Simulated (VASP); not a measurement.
## MnO2: single point with r2SCAN+U

Crystal: MnO2.

```
CELL_PARAMETERS angstrom
4.39600 0.00000 0.00000
0.00000 4.39600 0.00000
0.00000 0.00000 2.87100
ATOMIC_POSITIONS crystal
Mn 0.00000 0.00000 0.00000
Mn 0.50000 0.50000 0.50000
O 0.30200 0.30200 0.00000
O 0.19800 0.80200 0.50000
O 0.69800 0.69800 0.00000
O 0.80200 0.19800 0.50000
```

```
Program                : VASP 6.6.1
Task                   : single point
Functional             : r2SCAN
Potentials or basis    : VASP PAW PBE potentials, release 64 (Mn_pv, O)
Cutoff                 : 660 eV
k mesh                 : 4 × 4 × 6
Occupations            : gaussian, width 0.1 eV
Spin                   : collinear spin, ferromagnetic start
Starting moments       : [4.0, 4.0, 0.0, 0.0, 0.0, 0.0] μB
Hubbard terms          : Mn d U = 3.9 eV
Dipole correction      : no
Further INCAR settings : ALGO = Normal; EDIFF = 1e-06; NBANDS = 38
```

```json
{
  "Pressure": "5.4 GPa",
  "Largest force": "0.488 eV/Å",
  "Band gap on the k mesh": "zero (filled and empty bands overlap)",
  "Net moment": "6.02 μB per cell",
  "Site moments": "Mn +3.13; O -0.08 μB",
  "Valence electrons inside the program's atomic spheres": "Mn 11.63; O 5.09"
}
```

Forces on the atoms (eV/Å):
```
Mn   0.000  0.000  0.000
Mn   0.000  0.000  0.000
O    0.345  0.345  0.000
O   -0.345  0.345  0.000
O   -0.345 -0.345  0.000
O    0.345 -0.345  0.000
```

Stress tensor (GPa, compression positive):
```
4.65 0.00 0.00
0.00 4.65 0.00
0.00 0.00 6.79
```

Levels at points of the mesh, in eV from the Fermi level:
Spin up:
| k point | band 24 | band 25 | band 26 | band 27 | band 28 | band 29 | band 30 | band 31 | band 32 | band 33 |
| --- | --- | --- | --- | --- | --- | --- | --- | --- | --- | --- |
| (0.00, 0.00, 0.00) | -1.60 | -1.01 | -0.61 | -0.61 | -0.27 | -0.09 | 2.97 | 2.97 | 3.74 | 8.80 |
| (0.50, 0.00, 0.00) | -1.79 | -1.56 | -1.56 | -0.97 | -0.97 | 2.56 | 2.56 | 2.79 | 2.79 | 11.28 |
| (0.50, 0.50, 0.00) | -1.98 | -1.63 | -1.63 | -0.44 | -0.44 | 1.53 | 1.53 | 2.93 | 2.93 | 12.65 |
| (0.00, 0.00, 0.50) | -2.92 | -1.59 | -1.59 | -0.71 | -0.71 | 1.53 | 1.53 | 1.95 | 1.95 | 13.81 |
| (0.50, 0.00, 0.50) | -3.47 | -1.39 | -1.39 | -0.68 | -0.68 | 0.20 | 0.20 | 3.69 | 3.69 | 13.67 |
| (0.50, 0.50, 0.50) | -3.12 | -0.92 | -0.92 | -0.70 | -0.70 | 1.99 | 1.99 | 2.35 | 2.35 | 12.88 |
Spin down:
```tsv
k point	band 18	band 19	band 20	band 21	band 22	band 23	band 24	band 25	band 26	band 27
(0.00, 0.00, 0.00)	-3.24	-1.37	-0.65	-0.65	0.14	2.45	2.49	2.90	2.90	3.15
(0.50, 0.00, 0.00)	-3.44	-2.48	-2.48	-0.78	-0.78	3.09	3.09	3.67	3.67	4.14
(0.50, 0.50, 0.00)	-2.29	-2.12	-2.12	-1.75	-1.75	2.35	2.35	2.91	2.91	4.41
(0.00, 0.00, 0.50)	-3.80	-2.59	-2.59	-1.85	-1.85	3.56	3.56	3.74	3.74	4.26
(0.50, 0.00, 0.50)	-3.61	-2.25	-2.25	-1.25	-1.25	2.66	2.66	3.27	3.27	3.98
(0.50, 0.50, 0.50)	-3.75	-1.34	-1.34	-0.98	-0.98	3.41	3.41	3.78	3.78	3.79
```

Eigenvalues of the final occupation matrices:
| site | spin | trace | eigenvalues |
| --- | --- | --- | --- |
| site 1 d | 1 | 3.94 | 0.51 0.52 0.96 0.97 0.98 |
| site 1 d | 2 | 0.86 | 0.06 0.09 0.10 0.30 0.32 |
| site 2 d | 1 | 3.94 | 0.51 0.52 0.96 0.97 0.98 |
| site 2 d | 2 | 0.86 | 0.06 0.09 0.10 0.30 0.32 |

Wall time 7.8 min on 1 thread of Oxide Virtual Turin-like Processor (shared host), peak memory 0.26 GiB.

Caveat: the k points lie up to 0.36 Å⁻¹ apart; the PAW data sets were made with another functional, which shifts forces and pressure a little; the run started ferromagnetic, and an antiferromagnetic order may lie lower in energy. The state reached can hang on the start; a lower one may exist.
